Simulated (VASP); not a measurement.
PbSe2:

```
Pb Se
1.0
     0.00000    3.53633    3.53633
     3.53633    0.00000    3.53633
     3.53633    3.53633    0.00000
Pb Se
1 2
Direct
  0.00000 0.00000 0.00000
  0.25000 0.25000 0.25000
  0.75000 0.75000 0.75000
```

Base run:

| Quantity | Value |
| --- | --- |
| Program | VASP 6.6.1 |
| Functional | r2SCAN |
| Potentials or basis | VASP PAW PBE potentials, release 64 (Pb_d, Se) |
| Cutoff | 550 eV |
| k mesh | 6 × 6 × 6 |
| Occupations | fermi-dirac, width 0.02 eV |
| Spin | no spin polarisation |

Its results: band gap on the k mesh zero (bands 13 and 14 overlap by 1.43 eV); pressure 0.0 GPa.

Q: The run is repeated on the same cell with these changes: functional from r2SCAN to PBE; cutoff from 550 eV to 500 eV. What comes out?

A: Band gap on the k mesh zero (bands 13 and 14 overlap by 1.42 eV); pressure 0.9 GPa.

Caveats: the structure was generated, so it needn't be the stable form of PbSe2; spin-orbit coupling is left out, which moves the levels of the heavy elements; the PAW data sets were made with another functional, which shifts forces and pressure a little (at least some runs).

Wall time of the runs with 3 atoms in the input: PBE single point, 26 s; r2SCAN single point, 2 min. They ran on one MPI rank of Intel Xeon 8481C. Launch command: `mpirun -np 1 vasp_std > vasp.out`. This isn't a like-for-like benchmark. The hosts were shared with other jobs.
